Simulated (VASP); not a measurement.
# Si (P-1) in VASP: single point with PBE+D3(BJ)

Aim: the single point of Si with PBE+D3(BJ).

Everything below comes from runs of VASP 6.6.1. Logs are shortened: lines on timing, memory, paths and dates and some standing lists are left out, and cuts for length are marked.

**1. The cell of the first run**

The typed cell holds 1 atom: a = 2.647 Å, b = 2.582 Å, c = 2.753 Å, α = 103.19°, β = 108.22°, γ = 119.91°.

**2. Single point, PBE+D3(BJ)**

The input, INCAR:

```
SYSTEM = Si
PREC     = Accurate       ! precision mode
ENCUT    = 520            ! plane-wave cutoff, eV
EDIFF    = 1E-6           ! SCF threshold, eV
ISMEAR   = 0              ! smearing method
SIGMA    = 0.15           ! smearing width, eV
LREAL    = .False.        ! projectors in reciprocal space
LASPH    = .True.         ! aspherical terms in the spheres
NELM     = 100            ! most SCF steps
ALGO     = Normal         ! electronic algorithm
ISIF     = 2              ! what is computed and relaxed
LWAVE    = .False.        ! write WAVECAR
LCHARG   = .False.        ! write CHGCAR
GGA      = PE             ! functional
IVDW     = 12             ! dispersion correction
NBANDS   = 8              ! bands
```

The input, KPOINTS:

```
Automatic mesh
0
Gamma
  16 16 16
  0 0 0
```

The input, POSCAR:

```
Si
1.0
   -1.6859130799      1.5396668942      1.3400172760
    1.5884541362     -1.5860492875      1.2768503167
    1.7264013977      1.6265376053     -1.3973789172
Si
1
Direct
    0.0000000000      0.0000000000      0.0000000000
```

Potentials or basis: VASP PAW PBE potentials, release 64 (Si).

Command:

```bash
> cat potpaw_PBE.64/Si/POTCAR > POTCAR
> mpirun -np 1 vasp_std > vasp.out
```

OUTCAR:

```text
SYSTEM = Si
   PREC = Accurate
   ENCUT = 520
   EDIFF = 1E-6
   ISMEAR = 0
   LREAL = .False.
   LASPH = .True.
   NELM = 100
   ISIF = 2
   GGA = PE
   IVDW = 12
 IVDW          = 12

 ion  position               nearest neighbor table
   1  0.000  0.000  0.000-

  LATTYP: Found a triclinic cell.
 ALAT       =     2.5763339539
 B/A-ratio  =     1.8028170899
 C/A-ratio  =     1.0023767605
 COS(alpha) =     0.0013921018
 COS(beta)  =     0.2462548860
 COS(gamma) =     0.8620786757

  Lattice vectors:

 A1 = (  -1.6289424540,  -1.5801552120,  -1.2194886755)
 A2 = (  -3.3553438517,  -3.2066928173,   0.1778902417)
 A3 = (  -1.5884541362,   1.5860492875,  -1.2768503167)

Analysis of symmetry for initial positions (statically):
=====================================================================
 Subroutine PRICEL returns:
 Original cell was already a primitive cell.

 Routine SETGRP: Setting up the symmetry group for a
 triclinic supercell.

 Subroutine GETGRP returns: Found  2 space group operations
 (whereof  2 operations were pure point group operations)
 out of a pool of  2 trial point group operations.

The static configuration has the point symmetry S_2 .

Analysis of symmetry for dynamics (positions and initial velocities):
=====================================================================
 Subroutine PRICEL returns:
 Original cell was already a primitive cell.

 Routine SETGRP: Setting up the symmetry group for a
 triclinic supercell.

 Subroutine GETGRP returns: Found  2 space group operations
 (whereof  2 operations were pure point group operations)
 out of a pool of  2 trial point group operations.

The dynamic configuration has the point symmetry S_2 .

 Subroutine INISYM returns: Found  2 space group operations
 (whereof  2 operations are pure point group operations),
 and found     1 'primitive' translations

----------------------------------------------------------------------------------------

                                     Primitive cell

  volume of cell :      13.7078

  direct lattice vectors                    reciprocal lattice vectors
    -1.685913080  1.539666894  1.340017276     0.010174297  0.322739067  0.388235534
     1.588454136 -1.586049288  1.276850317     0.315958823  0.003096911  0.393958280
     1.726401398  1.626537605 -1.397378917     0.298462966  0.312320597  0.016651229

  length of vectors
     2.647361584  2.582457283  2.752953724     0.504966189  0.505017519  0.432321131

  position of ions in fractional coordinates (direct lattice)
     0.000000000  0.000000000  0.000000000

  ion indices of the primitive-cell ions
   primitive index   ion index
                 1           1

----------------------------------------------------------------------------------------

 KPOINTS: Automatic mesh

Automatic generation of k-mesh.
 Grid dimensions read from file:
 generate k-points for:   16   16   16

 Generating k-lattice:

  Cartesian coordinates                     Fractional coordinates (reciprocal lattice)
     0.000635894  0.020171192  0.024264721     0.062500000 -0.000000000  0.000000000
     0.019747426  0.000193557  0.024622392     0.000000000  0.062500000  0.000000000
     0.018653935  0.019520037  0.001040702     0.000000000 -0.000000000  0.062500000

  Length of vectors
     0.031560387  0.031563595  0.027020071

  Shift w.r.t. Gamma in fractional coordinates (k-lattice)
     0.000000000  0.000000000  0.000000000

 Subroutine IBZKPT returns following result:
 ===========================================

 Found   2052 irreducible k-points:

 Following reciprocal coordinates:
            Coordinates               Weight
  0.000000  0.000000  0.000000      1.000000
  0.062500  0.000000 -0.000000      2.000000
  0.125000  0.000000 -0.000000      2.000000
  0.187500  0.000000 -0.000000      2.000000
  0.250000  0.000000 -0.000000      2.000000
  0.312500  0.000000 -0.000000      2.000000
[... 16 lines left out ...]
 -0.187500  0.062500  0.000000      2.000000
 -0.125000  0.062500  0.000000      2.000000
 [... further k-points ...]
   k-points           NKPTS =   2052   k-points in BZ     NKDIM =   2052   number of bands    NBANDS=      8
   number of dos      NEDOS =    301   number of ions     NIONS =      1
   total plane-waves  NPLWV =   8000
   dimension x,y,z NGX =    20 NGY =   20 NGZ =   20
   dimension x,y,z NGXF=    40 NGYF=   40 NGZF=   40
   ions per type =               1
   NGX,Y,Z   is equivalent  to a cutoff of  12.56, 12.88, 12.08 a.u.
   NGXF,Y,Z  is equivalent  to a cutoff of  25.12, 25.75, 24.16 a.u.
 SYSTEM =  Si
   PREC   = accura    normal or accurate (medium, high low for compatibility)
   ISTART =      0    job   : 0-new  1-cont  2-samecut
   ICHARG =      2    charge: 1-file 2-atom 10-const
   ISPIN  =      1    spin polarized calculation?
   LNONCOLLINEAR =      F non collinear calculations
   LSORBIT =      F    spin-orbit coupling
   LASPH  =      T    aspherical Exc in radial PAW
   ENCUT  =  520.0 eV  38.22 Ry    6.18 a.u.   4.92  4.80  5.12*2*pi/ulx,y,z
   NELM   =    100;   NELMIN=  2; NELMDL= -5     # of ELM steps
   EDIFF  = 0.1E-05   stopping-criterion for ELM
   LREAL  =      F    real-space projection
   EDIFFG = 0.1E-04   stopping-criterion for IOM
   NSW    =      0    number of steps for IOM
   IBRION =     -1    ionic relax: 0-MD 1-quasi-New 2-CG
   NFREE  =      0    steps in history (QN), initial steepest desc. (CG)
   ISIF   =      2    stress and relaxation
   ISYM   =      2    0-nonsym 1-usesym 2-fastsym
   POTIM  = 0.5000    time-step for ionic-motion
   TEBEG  =    0.0;   TEEND  =   0.0 temperature during run
   PSTRESS=    0.0 pullay stress
   NELECT =       4.0000    total number of electrons
   NUPDOWN=      -1.0000    fix difference up-down
   EMIN   =  10.00;   EMAX   =-10.00  energy-range for DOS
   EFERMI =   0.00;   METHOD = LEGACY
   ISMEAR =     0;   SIGMA  =   0.15  broadening in eV -4-tet -1-fermi 0-gaus
   EFERMI_NEDOS =   21; number of points for ismear=-14 and -15
   IALGO  =     38    algorithm
   IMIX   =      4    mixing-type and parameters
     AMIX     =   0.40;   BMIX     =  1.00
     AMIX_MAG =   1.60;   BMIX_MAG =  1.00
  volume/ion in A,a.u.               =      13.71        92.50
  Fermi-wavevector in a.u.,A,eV,Ry     =   1.085857  2.051973 16.042436  1.179086
  Thomas-Fermi vector in A             =   2.221981
   LORBIT       =      0    0 simple, 1 ext, 2 COOP (PROOUT), +10 PAW based schemes
   GGA     = PE    functional components
   LHFCALC =     F    Hartree Fock is set to
   AEXX    =    0.0000 exact exchange contribution
   IVDW    =    12    specifies the selected vdW correction
   LEPSILON=     F    determine dielectric tensor
   LRPA    =     F    only Hartree local field effects (RPA)
 non-spin polarized calculation
 Gauss-broadening in eV      SIGMA  =   0.15
  energy-cutoff  :      520.00
  volume of cell :       13.71
 maximum number of plane-waves:       381
   NGX =  9   NGY =  9   NGZ = 11

 number of electron       4.0000000 magnetization

 Free energy of the ion-electron system (eV)
  ---------------------------------------------------
  ext. energy  EPLUGINS =         0.00000000
  ---------------------------------------------------
  free energy    TOTEN  =        -4.92087114 eV

  energy without entropy =       -4.91647832  energy(sigma->0) =       -4.91867473

 E-fermi :  10.8121     XC(G=0): -11.4009

 val. band max:       10.8080566953   @ k =   0.1875  -0.3750   0.2500
 cond. band min:      10.8152283382   @ k =  -0.2500   0.4375   0.3125
 fundamental gap:      0.0071716428
 Fermi energy:        10.8121239458

 k-point     1 :       0.0000    0.0000    0.0000
  band No.  band energies     occupation
      1      -4.0912      2.00000
      2      20.3287      0.00000
      3      20.6497      0.00000
      4      21.6977      0.00000
      5      23.5619      0.00000
      6      24.6366      0.00000
      7      25.7798      0.00000
      8      27.0135      0.00000

 k-point     2 :       0.0625    0.0000   -0.0000
  band No.  band energies     occupation
      1      -3.9465      2.00000
      2      19.0017      0.00000
      3      20.8196      0.00000
      4      22.2673      0.00000
      5      23.0170      0.00000
      6      25.3027      0.00000
      7      25.5086      0.00000
      8      26.1196      0.00000

 k-point     3 :       0.1250    0.0000   -0.0000
  band No.  band energies     occupation
      1      -3.5130      2.00000
      2      17.6558      0.00000
      3      19.9804      0.00000
      4      20.9025      0.00000
      5      22.8041      0.00000
      6      24.6882      0.00000
      7      25.7652      0.00000
      8      26.8416      0.00000

 k-point     4 :       0.1875    0.0000   -0.0000
  band No.  band energies     occupation
      1      -2.7926      2.00000
      2      16.5292      0.00000
      3      18.4471      0.00000
      4      19.2068      0.00000
      5      20.7162      0.00000
      6      24.1623      0.00000
      7      27.4036      0.00000
      8      28.3521      0.00000

 k-point     5 :       0.2500    0.0000   -0.0000
  band No.  band energies     occupation
      1      -1.7885      2.00000
      2      15.5101      0.00000
      3      15.7252      0.00000
      4      18.4394      0.00000
      5      19.1909      0.00000
      6      22.9725      0.00000
      7      28.3631      0.00000
      8      29.8840      0.00000
[... 177 lines left out ...]
 k-point    22 :      -0.2500    0.0625    0.0000
  band No.  band energies     occupation
      1      -2.3526      2.00000
      2      15.5430      0.00000
      3      17.2212      0.00000
      4      17.8471      0.00000
      5      20.1299      0.00000
      6      25.5997      0.00000
      7      27.9866      0.00000
      8      29.9292      0.00000

 k-point    23 :      -0.1875    0.0625    0.0000
  band No.  band energies     occupation
      1      -3.1817      2.00000
      2      16.4560      0.00000
      3      18.5429      0.00000
      4      20.0750      0.00000
      5      22.1501      0.00000
      6      25.3446      0.00000
      7      26.8845      0.00000
      8      28.2258      0.00000

 k-point    24 :      -0.1250    0.0625    0.0000
  band No.  band energies     occupation
      1      -3.7251      2.00000
      2      17.5718      0.00000
      3      19.7395      0.00000
      4      21.9345      0.00000
      5      23.3373      0.00000
      6      24.8926      0.00000
      7      26.2301      0.00000
      8      27.5119      0.00000

 [... further k-points ...]

------------------------ aborting loop because EDIFF is reached ----------------------------------------

 Edisp (eV)   -0.45355

 E8    (eV) :    -0.1856

  FORCE on cell =-STRESS in cart. coord.  units (eV):
  Direction    XX          YY          ZZ          XY          YZ          ZX
  --------------------------------------------------------------------------------------
  -------------------------------------------------------------------------------------
  Total      -0.11967     0.28700     0.00766    -0.05077    -0.05694     0.09397
  in kB     -13.98699    33.54514     0.89539    -5.93358    -6.65558    10.98366
  external pressure =        6.82 kB  Pullay stress =        0.00 kB

 VOLUME and BASIS-vectors are now :
 -----------------------------------------------------------------------------
  energy-cutoff  :      520.00
  volume of cell :       13.71
      direct lattice vectors                 reciprocal lattice vectors
    -1.685913080  1.539666894  1.340017276     0.010174297  0.322739067  0.388235534
     1.588454136 -1.586049288  1.276850317     0.315958823  0.003096911  0.393958280
     1.726401398  1.626537605 -1.397378917     0.298462966  0.312320597  0.016651229

 POSITION                                       TOTAL-FORCE (eV/Angst)
 -----------------------------------------------------------------------------------
      0.00000      0.00000      0.00000        -0.000000     -0.000000      0.000000
 -----------------------------------------------------------------------------------
    total drift:                                0.000000      0.000000      0.000000

  FREE ENERGIE OF THE ION-ELECTRON SYSTEM (eV)
  ---------------------------------------------------
  free  energy   TOTEN  =        -5.3744230352 eV

  energy  without entropy=       -5.3700302104  energy(sigma->0) =       -5.37222662
```

Run time: 2 min. Hardware: 1 thread of Intel Xeon Platinum 8259CL at 2.50GHz (Skylake/Cascade Lake), shared host; peak memory 0.29 GiB.

Results:

```
Free energy                : -5.3744 eV
Pressure                   : 0.7 GPa
Band gap on the k mesh     : zero (bands 2 and 3 overlap by 13.32 eV)
Dispersion energy per atom : -0.454 eV
```

Stress tensor (GPa, compression positive):
```
-1.40 -0.59  1.10
-0.59  3.35 -0.67
 1.10 -0.67  0.09
```
